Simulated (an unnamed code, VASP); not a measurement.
## Two plane-wave programs on Sn

```xyz
2
Lattice="0.0000 3.2381 3.2381 3.2381 0.0000 3.2381 3.2381 3.2381 0.0000" Properties=species:S:1:pos:R:3 pbc="T T T"
Sn    3.2381    3.2381    3.2381
Sn    4.8571    4.8571    4.8571
```

Alike in both runs: task single point; functional LDA; k mesh 9 × 9 × 9; occupations gaussian, width 0.2 eV; no spin polarisation.

|  | VASP | unnamed code |
| --- | --- | --- |
| version | VASP 6.6.1 | unnamed code |
| potentials or method | VASP PAW LDA potentials, release 64 (Sn_d), cutoff 520 eV | plane waves (420 eV) with PAW, scalar-relativistic |
| valence electrons in the cell | 28 | 28 |

```tsv
	VASP	unnamed code	unnamed code less VASP
pressure (GPa)	0.0	0.0	-0.01
```

LDA's correlation is that of Perdew and Zunger in VASP and of Perdew and Wang (1992) in the unnamed code.

Time and hardware:

- unnamed code: 0.86 s of wall time on 2 threads of an Intel Xeon 6975P-C (Granite Rapids), started by `dft run input.yaml --threads 2 --pin off --max-ram 5120MiB --backend cpu --events-out ev --progress --plain --runs-dir out`.

Each time is that of a single run on a host shared with other jobs, which can slow it. A time includes anything else that the run computed. The unnamed code was a development build. These times show the scale of the cost.
